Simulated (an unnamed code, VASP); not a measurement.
TePdS: VASP beside the unnamed code

```
CELL_PARAMETERS angstrom
3.98857 0.00000 0.00000
-1.99428 3.45420 0.00000
0.00000 0.00000 30.65531
ATOMIC_POSITIONS crystal
Pd 0.33333 0.66667 0.29433
S 0.66667 0.33333 0.33315
Te 0.66667 0.33333 0.25328
```

Alike in both runs: task single point; functional LDA; k mesh 6 × 6 × 1; no spin polarisation.

|  | VASP | unnamed code |
| --- | --- | --- |
| version | VASP 6.6.1 | unnamed code |
| potentials or method | VASP PAW LDA potentials, release 64 (Pd, S, Te) | plane waves, PAW |
| plane-wave cutoff (eV) | 520 | 420 |
| occupations | gaussian, width 0.01 eV | fixed |
| valence electrons in the cell | 22 | 40 |

|  | VASP | unnamed code | unnamed code less VASP |
| --- | --- | --- | --- |
| gap on the k mesh at the Fermi level (eV) | 0.22 | 0.23 | +0.010 |

LDA's correlation is that of Perdew and Zunger in VASP and of Perdew and Wang (1992) in the unnamed code. VASP's potentials hold 22 valence electrons a cell and the unnamed code's 40, so a difference there can come from the potentials and not from the codes.

Neither program's run includes spin-orbit coupling.

Run times:

|  | VASP | unnamed code |
| --- | --- | --- |
| wall time | not given | 84 s |
| run on | 1 core | 2 threads |
| processor | Intel Xeon 8259CL | AMD EPYC 7R13 (Zen 3) |
| launch command | `mpirun -np 1 vasp_std > vasp.out` | `dft run input.yaml --threads 2 --pin off --max-ram 20275MiB --backend cpu --events-out ev --progress --plain --runs-dir out` |

Each run was timed once on a host shared with other jobs, which can slow it. A run may also have computed things that aren't shown. The unnamed code was a development build.
